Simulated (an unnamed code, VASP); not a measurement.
Two plane-wave programs on MnS

File INCAR:

```
  PREC = Accurate
  ENCUT = 680
  EDIFF = 1E-6
  ISMEAR = -1
  SIGMA = 0.05
  LREAL = F
  LASPH = T
  NELM = 200
  ALGO = Normal
  ISIF = 2
  LWAVE = F
  LCHARG = F
  ISPIN = 2
  MAGMOM = 6 6 0 0
  LORBIT = 11
  NUPDOWN = 12.0
  LMAXMIX = 4
  GGA = PE
  NBANDS = 33
  GGA_COMPAT = F
```

File KPOINTS:

```
Automatic mesh
0
Gamma
  7 7 4
```

Contents of POSCAR:

```
MnS
1.0
    3.9535769233      0.0000000000      0.0000000000
   -1.9767884617      3.4238980514      0.0000000000
    0.0000000000      0.0000000000      6.3425288600
Mn S
2 2
Direct
    0.6666666667      0.3333333333      0.4988446700
    0.3333333333      0.6666666667      0.9988446700
    0.3333333333      0.6666666667      0.6261543000
    0.6666666667      0.3333333333      0.1261543000
```

input.yaml

```yaml
crystal:
  lattice:
    - [3.9535769233, 0.0, 0.0]
    - [-1.9767884617, 3.4238980514, 0.0]
    - [0.0, 0.0, 6.34252886]
  atoms:
    - { symbol: Mn, position: [0.6666666667, 0.3333333333, 0.49884467], spin: 6.0 }
    - { symbol: Mn, position: [0.3333333333, 0.6666666667, 0.99884467], spin: 6.0 }
    - { symbol: S, position: [0.3333333333, 0.6666666667, 0.6261543] }
    - { symbol: S, position: [0.6666666667, 0.3333333333, 0.1261543] }
hamiltonian:
  xc: pbe
  pseudopotentials: { kind: paw }
magnetization:
  spin_polarized: true
  initial_magnetization: 12.0
  spin_locking: { lock_magnetization: hard }
kpoints:
  mp_grid: { grid: [7, 7, 4] }
scf:
  occupations: { method: fermi_dirac, width: 0.05 }
  lower_state_search: "off"
output:
  forces: true
  stress: true
  eigenvalues: true
```

Alike in both runs: task single point; functional PBE; k mesh 7 × 7 × 4; occupations fermi-dirac, width 0.05 eV; collinear spin; fixed moment 12 μB.

|  | VASP | unnamed code |
| --- | --- | --- |
| version | VASP 6.6.1 | unnamed code |
| potentials or method | VASP PAW PBE potentials, release 64 (Mn_sv, S) | unnamed-code PAW |
| plane-wave cutoff (eV) | 680 | 420 |
| valence electrons in the cell | 42 | 42 |

The unnamed code gave:

| Property | Result |
| --- | --- |
| pressure (GPa) | 13.6 |
| traceless stress, the component that is largest in VASP (GPa) | 1.53 |
| rms of the force components (eV/Å) | 0.176 |
| net moment per atom (μB) | 3.00 |
| size of the moment on the site where the two differ most (μB) | 0.50 |

Task: Which values does VASP return?

Result: Pressure (GPa): 13.4; traceless stress, the component that is largest in VASP (GPa): 1.51; rms of the force components (eV/Å): 0.175; net moment per atom (μB): 3.00; size of the moment on the site where the two differ most (μB): 0.43.

Site moments also hang on the region over which each program counts them. Atom by atom the forces differ by 0.001 eV/Å (rms over components). The functional is the same, so the differences come from potentials, cutoffs and numerics.

Time and hardware:

- unnamed code: 1.9 s of wall time on 2 threads of an AMD EPYC 9R45 (Zen 5), started by `dft run input.yaml --threads 2 --pin off --max-ram 5632MiB --backend cpu --events-out ev --progress --plain --runs-dir out`.

Each run was timed once on a shared host, so it is rough. A run may also have computed things that aren't shown. The unnamed code was a development build.
